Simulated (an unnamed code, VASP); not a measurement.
AlN: VASP beside the unnamed code

File INCAR:

```
PREC     = Accurate       # precision mode
ENCUT    = 520            # plane-wave cutoff, eV
EDIFF    = 1E-6           # SCF threshold, eV
ISMEAR   = 0              # smearing method
SIGMA    = 0.02           # smearing width, eV
LREAL    = False          # projectors in reciprocal space
LASPH    = True           # aspherical terms in the spheres
NELM     = 120            # most SCF steps
ALGO     = Normal         # electronic algorithm
ISIF     = 2              # what is computed and relaxed
LWAVE    = False          # write WAVECAR
LCHARG   = False          # write CHGCAR
LDIPOL   = True         
IDIPOL   = 3            
DIPOL    = 0.5 0.5 0.500
GGA      = PE             # functional
IVDW     = 12             # dispersion correction
NBANDS   = 11             # bands
GGA_COMPAT= False        
NELMDL   = -8
```

KPOINTS

```
Automatic mesh
0
Gamma
  9 9 1
```

The input POSCAR:

```
AlN
1.0
    3.0770000000      0.0000000000      0.0000000000
   -1.5385000000      2.6647601674      0.0000000000
    0.0000000000      0.0000000000     28.0000000000
Al N
1 1
Direct
    0.3333333333      0.6666666667      0.5076607143
    0.6666666667      0.3333333333      0.4923392857
```

Input for the unnamed code:

```yaml
crystal:
  lattice:
    - [3.077, 0.0, 0.0]
    - [-1.5385, 2.6647601674, 0.0]
    - [0.0, 0.0, 28.0]
  atoms:
    - { symbol: Al, position: [0.3333333333, 0.6666666667, 0.5076607143] }
    - { symbol: "N", position: [0.6666666667, 0.3333333333, 0.4923392857] }
  periodic: [true, true, false]
basis:
  ecutwfc: 420
kpoints:
  mp_grid: { grid: [9, 9, 1] }
hamiltonian:
  xc: pbe
  dispersion: d3bj
scf:
  occupations: { method: gaussian, width: 0.02 }
output:
  forces: true
  stress: true
  eigenvalues: true
```

Alike in both runs: task single point; functional PBE; dispersion D3(BJ); k mesh 9 × 9 × 1; occupations gaussian, width 0.02 eV; no spin polarisation.

|  | VASP | unnamed code |
| --- | --- | --- |
| version | VASP 6.6.1 | unnamed code |
| potentials or method | VASP PAW PBE potentials, release 64 (Al, N) | scalar-relativistic, plane waves, PAW |
| plane-wave cutoff (eV) | 520 | 420 |
| valence electrons in the cell | 8 | 8 |

|  | VASP | unnamed code | unnamed code less VASP |
| --- | --- | --- | --- |
| gap on the k mesh at the Fermi level (eV) | 1.99 | 1.99 | +0.003 |
| least direct gap on the mesh (eV) | 2.19 | 2.19 | +0.004 |
| rms of the force components (eV/Å) | 1.387 | 1.377 | -0.0100 |

Atom by atom the forces differ by 0.010 eV/Å (rms over components).

Cost of the runs:

|  | VASP | unnamed code |
| --- | --- | --- |
| wall time | not given | 3.1 s |
| run on | 1 core | 1 thread |
| processor | Intel Xeon 8259CL | Arm Neoverse V1 |
| launch command | `mpirun -np 1 vasp_std > vasp.out` | `dft run input.yaml --threads 1 --pin off --max-ram 3072MiB --backend cpu --events-out ev --progress --plain --runs-dir out` |

Each time is that of a single run on a shared host, so it is rough. A time includes anything else that the run computed. The unnamed code was a development build. These times show the scale of the cost.
